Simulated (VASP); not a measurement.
# Be in VASP: a series of runs, part 2 of 2

VASP 6.6.1. Earlier steps stand in the parts before.

### Step 3. Single point, PBE

Contents of INCAR:

```
ALGO     = Normal         # electronic algorithm
EDIFF    = 1E-6           # SCF threshold, eV
ENCUT    = 600            # plane-wave cutoff, eV
GGA      = PE             # functional
GGA_COMPAT= False        
ISIF     = 2              # what is computed and relaxed
ISMEAR   = -1             # smearing method
LASPH    = True           # aspherical terms in the spheres
LCHARG   = False          # write CHGCAR
LREAL    = False          # projectors in reciprocal space
LWAVE    = False          # write WAVECAR
NBANDS   = 9              # bands
NELM     = 120            # most SCF steps
PREC     = Accurate       # precision mode
SIGMA    = 0.08           # smearing width, eV
```

Contents of KPOINTS:

```
k-points
0
Gamma
  13 13 13
```

Contents of POSCAR:

```
Be
1.0
    0.0000000000      2.4483770437      2.4483770437
    2.4483770437      0.0000000000      2.4483770437
    2.4483770437      2.4483770437      0.0000000000
Be
2
Direct
    0.0000000000      0.0000000000      0.0000000000
    0.2500000000      0.2500000000      0.2500000000
```

Potentials or basis: VASP PAW PBE potentials, release 64 (Be).

The run is started by

```bash
$ cat potpaw_PBE.64/Be/POTCAR > POTCAR
$ mpirun -np 1 vasp_std > vasp.out
```

OUTCAR:

```text
EDIFF = 1E-6
   ENCUT = 600
   GGA = PE
   ISIF = 2
   ISMEAR = -1
   LASPH = True
   LREAL = False
   NELM = 120
   PREC = Accurate

 ion  position               nearest neighbor table
   1  0.000  0.000  0.000-   2 2.12   2 2.12   2 2.12   2 2.12
   2  0.250  0.250  0.250-   1 2.12   1 2.12   1 2.12   1 2.12

  LATTYP: Found a face centered cubic cell.
 ALAT       =     4.8967540874

  Lattice vectors:

 A1 = (   0.0000000000,   2.4483770437,   2.4483770437)
 A2 = (   2.4483770437,   0.0000000000,   2.4483770437)
 A3 = (   2.4483770437,   2.4483770437,   0.0000000000)

Analysis of symmetry for initial positions (statically):
=====================================================================
 Subroutine PRICEL returns:
 Original cell was already a primitive cell.

 Routine SETGRP: Setting up the symmetry group for a
 face centered cubic supercell.

 Subroutine GETGRP returns: Found 48 space group operations
 (whereof 24 operations were pure point group operations)
 out of a pool of 48 trial point group operations.

The static configuration has the point symmetry T_d .
 The point group associated with its full space group is O_h .

Analysis of symmetry for dynamics (positions and initial velocities):
=====================================================================
 Subroutine PRICEL returns:
 Original cell was already a primitive cell.

 Routine SETGRP: Setting up the symmetry group for a
 face centered cubic supercell.

 Subroutine GETGRP returns: Found 48 space group operations
 (whereof 24 operations were pure point group operations)
 out of a pool of 48 trial point group operations.

The dynamic configuration has the point symmetry T_d .
 The point group associated with its full space group is O_h .

 Subroutine INISYM returns: Found 48 space group operations
 (whereof 24 operations are pure point group operations),
 and found     1 'primitive' translations

----------------------------------------------------------------------------------------

                                     Primitive cell

  volume of cell :      29.3538

  direct lattice vectors                    reciprocal lattice vectors
     0.000000000  2.448377044  2.448377044    -0.204216912  0.204216912  0.204216912
     2.448377044  0.000000000  2.448377044     0.204216912 -0.204216912  0.204216912
     2.448377044  2.448377044  0.000000000     0.204216912  0.204216912 -0.204216912

  length of vectors
     3.462528021  3.462528021  3.462528021     0.353714068  0.353714068  0.353714068

  position of ions in fractional coordinates (direct lattice)
     0.000000000  0.000000000  0.000000000
     0.250000000  0.250000000  0.250000000

  ion indices of the primitive-cell ions
   primitive index   ion index
                 1           1
                 2           2

----------------------------------------------------------------------------------------

 KPOINTS: k-points

Automatic generation of k-mesh.
 Grid dimensions read from file:
 generate k-points for:   13   13   13

 Generating k-lattice:

  Cartesian coordinates                     Fractional coordinates (reciprocal lattice)
    -0.015708993  0.015708993  0.015708993     0.076923077  0.000000000  0.000000000
     0.015708993 -0.015708993  0.015708993     0.000000000  0.076923077  0.000000000
     0.015708993  0.015708993 -0.015708993     0.000000000  0.000000000  0.076923077

  Length of vectors
     0.027208774  0.027208774  0.027208774

  Shift w.r.t. Gamma in fractional coordinates (k-lattice)
     0.000000000  0.000000000  0.000000000

 Subroutine IBZKPT returns following result:
 ===========================================

 Found     84 irreducible k-points:

 Following reciprocal coordinates:
            Coordinates               Weight
  0.000000  0.000000  0.000000      1.000000
  0.076923  0.000000  0.000000      8.000000
  0.153846  0.000000  0.000000      8.000000
  0.230769  0.000000  0.000000      8.000000
  0.307692  0.000000  0.000000      8.000000
  0.384615  0.000000  0.000000      8.000000
[... 16 lines left out ...]
  0.384615  0.153846  0.000000     24.000000
  0.461538  0.153846  0.000000     24.000000
 [... further k-points ...]
   k-points           NKPTS =     84   k-points in BZ     NKDIM =     84   number of bands    NBANDS=      9
   number of dos      NEDOS =    301   number of ions     NIONS =      2
   total plane-waves  NPLWV =  21952
   dimension x,y,z NGX =    28 NGY =   28 NGZ =   28
   dimension x,y,z NGXF=    56 NGYF=   56 NGZF=   56
   ions per type =               2
   NGX,Y,Z   is equivalent  to a cutoff of  13.44, 13.44, 13.44 a.u.
   NGXF,Y,Z  is equivalent  to a cutoff of  26.89, 26.89, 26.89 a.u.
 SYSTEM =  unknown system
   PREC   = accura    normal or accurate (medium, high low for compatibility)
   ISTART =      0    job   : 0-new  1-cont  2-samecut
   ICHARG =      2    charge: 1-file 2-atom 10-const
   ISPIN  =      1    spin polarized calculation?
   LNONCOLLINEAR =      F non collinear calculations
   LSORBIT =      F    spin-orbit coupling
   LASPH  =      T    aspherical Exc in radial PAW
   ENCUT  =  600.0 eV  44.10 Ry    6.64 a.u.   6.92  6.92  6.92*2*pi/ulx,y,z
   NELM   =    120;   NELMIN=  2; NELMDL= -5     # of ELM steps
   EDIFF  = 0.1E-05   stopping-criterion for ELM
   LREAL  =      F    real-space projection
   EDIFFG = 0.1E-04   stopping-criterion for IOM
   NSW    =      0    number of steps for IOM
   IBRION =     -1    ionic relax: 0-MD 1-quasi-New 2-CG
   NFREE  =      0    steps in history (QN), initial steepest desc. (CG)
   ISIF   =      2    stress and relaxation
   ISYM   =      2    0-nonsym 1-usesym 2-fastsym
   POTIM  = 0.5000    time-step for ionic-motion
   TEBEG  =    0.0;   TEEND  =   0.0 temperature during run
   PSTRESS=    0.0 pullay stress
   NELECT =       4.0000    total number of electrons
   NUPDOWN=      -1.0000    fix difference up-down
   EMIN   =  10.00;   EMAX   =-10.00  energy-range for DOS
   EFERMI =   0.00;   METHOD = LEGACY
   ISMEAR =    -1;   SIGMA  =   0.08  broadening in eV -4-tet -1-fermi 0-gaus
   EFERMI_NEDOS =   21; number of points for ismear=-14 and -15
   IALGO  =     38    algorithm
   IMIX   =      4    mixing-type and parameters
     AMIX     =   0.40;   BMIX     =  1.00
     AMIX_MAG =   1.60;   BMIX_MAG =  1.00
  volume/ion in A,a.u.               =      14.68        99.04
  Fermi-wavevector in a.u.,A,eV,Ry     =   0.842442  1.591984  9.656164  0.709708
  Thomas-Fermi vector in A             =   1.957149
   LORBIT       =      0    0 simple, 1 ext, 2 COOP (PROOUT), +10 PAW based schemes
   GGA     = PE    functional components
   LHFCALC =     F    Hartree Fock is set to
   AEXX    =    0.0000 exact exchange contribution
   IVDW    =     0    specifies the selected vdW correction
   LEPSILON=     F    determine dielectric tensor
   LRPA    =     F    only Hartree local field effects (RPA)
 non-spin polarized calculation
  energy-cutoff  :      600.00
  volume of cell :       29.35
 maximum number of plane-waves:       992
   NGX = 13   NGY = 13   NGZ = 13

 number of electron       4.0000000 magnetization

 Free energy of the ion-electron system (eV)
  ---------------------------------------------------
  ext. energy  EPLUGINS =         0.00000000
  ---------------------------------------------------
  free energy    TOTEN  =        -4.27548664 eV

  energy without entropy =       -4.25815142  energy(sigma->0) =       -4.26681903

 E-fermi :   1.7671     XC(G=0):  -8.5484

 val. band max:        1.7574678395   @ k =  -0.4615   0.3846   0.1538
 cond. band min:       1.7843433305   @ k =  -0.3846   0.3077   0.0769
 fundamental gap:      0.0268754910
 Fermi energy:         1.7670760542

 k-point     1 :       0.0000    0.0000    0.0000
  band No.  band energies     occupation
      1      -5.5060      2.00000
      2       6.5516      0.00000
      3       6.5516      0.00000
      4       6.5516      0.00000
      5       9.0839      0.00000
      6       9.0839      0.00000
      7       9.0839      0.00000
      8      15.8021      0.00000
      9      16.1601      0.00000
[... 265 lines left out ...]
 k-point    24 :       0.4615    0.1538    0.0000
  band No.  band energies     occupation
      1      -2.6888      2.00000
      2      -0.1096      2.00000
      3       3.9071      0.00000
      4       4.0342      0.00000
      5       9.3681      0.00000
      6      11.8378      0.00000
      7      12.6649      0.00000
      8      13.9767      0.00000
      9      16.9019      0.00000

 [... further k-points ...]

------------------------ aborting loop because EDIFF is reached ----------------------------------------

  FORCE on cell =-STRESS in cart. coord.  units (eV):
  Direction    XX          YY          ZZ          XY          YZ          ZX
  --------------------------------------------------------------------------------------
  -------------------------------------------------------------------------------------
  Total        0.0057709      0.0057709      0.0057709     -0.0000000      0.0000000     -0.0000000
  in kB        0.3149839      0.3149839      0.3149839     -0.0000000      0.0000000     -0.0000000
  external PRESSURE =       0.3149839 kB  Pullay stress =       0.0000000 kB

 VOLUME and BASIS-vectors are now :
 -----------------------------------------------------------------------------
  energy-cutoff  :      600.00
  volume of cell :       29.35
      direct lattice vectors                 reciprocal lattice vectors
     0.000000000  2.448377044  2.448377044    -0.204216912  0.204216912  0.204216912
     2.448377044  0.000000000  2.448377044     0.204216912 -0.204216912  0.204216912
     2.448377044  2.448377044  0.000000000     0.204216912  0.204216912 -0.204216912

 POSITION                                       TOTAL-FORCE (eV/Angst)
 -----------------------------------------------------------------------------------
      0.00000      0.00000      0.00000        -0.000000      0.000000      0.000000
      1.22419      1.22419      1.22419         0.000000     -0.000000     -0.000000
 -----------------------------------------------------------------------------------
    total drift:                                0.000000      0.000000     -0.000000

  FREE ENERGIE OF THE ION-ELECTRON SYSTEM (eV)
  ---------------------------------------------------
  free  energy   TOTEN  =        -4.2754866442 eV

  energy  without entropy=       -4.2581514186  energy(sigma->0) =       -4.26681903
```

Wall time 15 s (1 thread of Intel Xeon 8481C, shared host); peak memory 0.16 GiB.

What came out:

```yaml
Free_energy: -4.2755 eV
Pressure: 0.0 GPa
Band_gap_on_the_k_mesh: zero (bands 2 and 3 overlap by 6.10 eV)
```

Levels at points of the mesh, in eV from the Fermi level:
| k point | band 1 | band 2 | band 3 | band 4 | band 5 |
| --- | --- | --- | --- | --- | --- |
| (0.00, 0.00, 0.00) | -7.27 | 4.78 | 4.78 | 4.78 | 7.32 |

### Step 4. Single point, PBE

Contents of INCAR:

```
SYSTEM = Be
PREC = Accurate ; ENCUT = 600
EDIFF = 1E-6 ; ISMEAR = 1
SIGMA = 0.15 ; LREAL = .False.
LASPH = .True. ; NELM = 120
ALGO = Normal ; ISIF = 2
LWAVE = .False. ; LCHARG = .False.
GGA = PE ; NBANDS = 9
GGA_COMPAT = .False.
```

Contents of KPOINTS:

```
Automatic mesh
0
Gamma
  13 13 13
  0 0 0
```

Contents of POSCAR:

```
Be
1.0
    0.0000000000      2.4484684234      2.4484684234
    2.4484684234      0.0000000000      2.4484684234
    2.4484684234      2.4484684234      0.0000000000
Be
2
Direct
    0.0000000000      0.0000000000      0.0000000000
    0.2500000000      0.2500000000      0.2500000000
```

Potentials or basis: VASP PAW PBE potentials, release 64 (Be).

The run is started by

```bash
$ cat potpaw_PBE.64/Be/POTCAR > POTCAR
$ mpirun -np 1 vasp_std > vasp.out
```

OUTCAR:

```text
SYSTEM = Be
   PREC = Accurate
   ENCUT = 600
   EDIFF = 1E-6
   ISMEAR = 1
   LREAL = .False.
   LASPH = .True.
   NELM = 120
   ISIF = 2
   GGA = PE

 ion  position               nearest neighbor table
   1  0.000  0.000  0.000-   2 2.12   2 2.12   2 2.12   2 2.12
   2  0.250  0.250  0.250-   1 2.12   1 2.12   1 2.12   1 2.12

  LATTYP: Found a face centered cubic cell.
 ALAT       =     4.8969368468

  Lattice vectors:

 A1 = (   0.0000000000,   2.4484684234,   2.4484684234)
[... 475 lines left out ...]

------------------------ aborting loop because EDIFF is reached ----------------------------------------

  FORCE on cell =-STRESS in cart. coord.  units (eV):
  Direction    XX          YY          ZZ          XY          YZ          ZX
  --------------------------------------------------------------------------------------
  -------------------------------------------------------------------------------------
  Total       -0.0020640     -0.0020640     -0.0020640     -0.0000000     -0.0000000      0.0000000
  in kB       -0.1126415     -0.1126415     -0.1126415     -0.0000000     -0.0000000      0.0000000
  external PRESSURE =      -0.1126415 kB  Pullay stress =       0.0000000 kB

 VOLUME and BASIS-vectors are now :
 -----------------------------------------------------------------------------
  energy-cutoff  :      600.00
  volume of cell :       29.36
      direct lattice vectors                 reciprocal lattice vectors
     0.000000000  2.448468423  2.448468423    -0.204209291  0.204209291  0.204209291
     2.448468423  0.000000000  2.448468423     0.204209291 -0.204209291  0.204209291
     2.448468423  2.448468423  0.000000000     0.204209291  0.204209291 -0.204209291

 POSITION                                       TOTAL-FORCE (eV/Angst)
 -----------------------------------------------------------------------------------
      0.00000      0.00000      0.00000         0.000000      0.000000      0.000000
      1.22423      1.22423      1.22423        -0.000000     -0.000000     -0.000000
 -----------------------------------------------------------------------------------
    total drift:                                0.000000      0.000000      0.000000

  FREE ENERGIE OF THE ION-ELECTRON SYSTEM (eV)
  ---------------------------------------------------
  free  energy   TOTEN  =        -4.2670197585 eV

  energy  without entropy=       -4.2673435504  energy(sigma->0) =       -4.26712769
```

OSZICAR:

```text
N       E                     dE             d eps       ncg     rms          rms(c)
DAV:   1    -0.386316728086E+00   -0.38632E+00   -0.16921E+03  1512   0.377E+02
DAV:   2    -0.423761848354E+01   -0.38513E+01   -0.37349E+01  2217   0.432E+01
DAV:   3    -0.430018117770E+01   -0.62563E-01   -0.62239E-01  1900   0.419E+00
DAV:   4    -0.430029189408E+01   -0.11072E-03   -0.11071E-03  2100   0.190E-01
DAV:   5    -0.430029197308E+01   -0.79001E-07   -0.78972E-07  1923   0.460E-03    0.821E-01
DAV:   6    -0.427689636201E+01    0.23396E-01   -0.69135E-03  2202   0.540E-01    0.495E-01
DAV:   7    -0.426700532659E+01    0.98910E-02   -0.10831E-02  2243   0.643E-01    0.275E-02
DAV:   8    -0.426702354802E+01   -0.18221E-04   -0.11521E-04  1749   0.643E-02    0.941E-03
DAV:   9    -0.426701998003E+01    0.35680E-05   -0.92762E-06  1786   0.238E-02    0.206E-03
DAV:  10    -0.426701975852E+01    0.22150E-06   -0.19202E-07  1281   0.344E-03
   1 F= -.42670198E+01 E0= -.42671277E+01  d E =0.323792E-03
```

Wall time 20 s (1 thread of Intel Xeon Platinum 8259CL at 2.50GHz (Skylake/Cascade Lake), shared host); peak memory 0.15 GiB.

Results:

| Item | Value |
| --- | --- |
| Free energy | -4.2670 eV |
| Pressure | 0.0 GPa |
| Band gap on the k mesh | zero (bands 2 and 3 overlap by 6.10 eV) |

Levels at points of the mesh, in eV from the Fermi level:
| k point | band 1 | band 2 | band 3 | band 4 | band 5 |
| --- | --- | --- | --- | --- | --- |
| (0.00, 0.00, 0.00) | -7.25 | 4.81 | 4.81 | 4.81 | 7.34 |

### Step 5. The runs side by side

| cell | smearing | gap on the mesh (eV) | pressure (GPa) |
| --- | --- | --- | --- |
| a = 3.463 Å, angles 60.0°, 2 atoms, atomic positions A | fermi-dirac 0.08 eV | none | 0.1 |
| a = 3.463 Å, angles 60.0°, 2 atoms, atomic positions B | fermi-dirac 0.08 eV | none | 0.0 |
| a = 3.463 Å, angles 60.0°, 2 atoms, atomic positions B | methfessel-paxton 0.15 eV | none | 0.0 |

Alike in all rows: task single point; level PBE; potentials or basis VASP PAW PBE potentials, release 64 (Be); no spin polarisation; k mesh 13 × 13 × 13; cutoff (eV) 600.

Absolute energies hang on the potentials; compare differences alone.

The gap in the log of VASP goes by the Fermi energy; the results here count the filled bands.